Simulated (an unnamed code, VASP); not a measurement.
Two plane-wave programs on WO

```xyz
4
Lattice="0.0000 2.2946 2.2946 2.2946 0.0000 2.2946 4.5891 4.5891 0.0000" Properties=species:S:1:pos:R:3 pbc="T T T"
W     6.8837    4.5891    2.2946
W     4.5891    2.2946    2.2946
O     1.1473    1.1473    1.1473
O     3.4419    3.4419    1.1473
```

Alike in both runs: task single point; functional PBE; k mesh 10 × 10 × 5; occupations gaussian, width 0.02 eV; collinear spin; Hubbard terms W d U = 6.2 eV.

```csv
,VASP,unnamed code
version,VASP 6.6.1,unnamed code
potentials or method,"VASP PAW PBE potentials, release 64 (W_sv, O)","scalar-relativistic, plane waves, PAW"
plane-wave cutoff (eV),520,420
valence electrons in the cell,40,40
```

|  | VASP | unnamed code | unnamed code less VASP |
| --- | --- | --- | --- |
| gap on the k mesh at the Fermi level (eV) | 0.74 | 1.10 | +0.363 |
| least direct gap on the mesh (eV) | 1.03 | 1.52 | +0.490 |
| net moment per atom (μB) | 0.00 | 0.00 | 0.000 |
| size of the moment on the site where the two differ most (μB) | 1.73 | 1.02 | -0.706 |

Site moments also hang on the region over which each program counts them. The programs project onto different local orbitals, so the same U acts differently, and such runs can settle in different states.

Spin-orbit coupling is off throughout.

Time and hardware:

- unnamed code: 58 s of wall time on 1 thread of an Intel Xeon at 2.5 GHz (Skylake/Cascade Lake), started by `dft run input.yaml --threads 1 --pin off --max-ram 2560MiB --backend cpu --events-out ev --progress --plain --runs-dir out`.

Each time is that of a single run on a shared host, so it is rough. A time includes anything else that the run computed. The unnamed code was a development build.
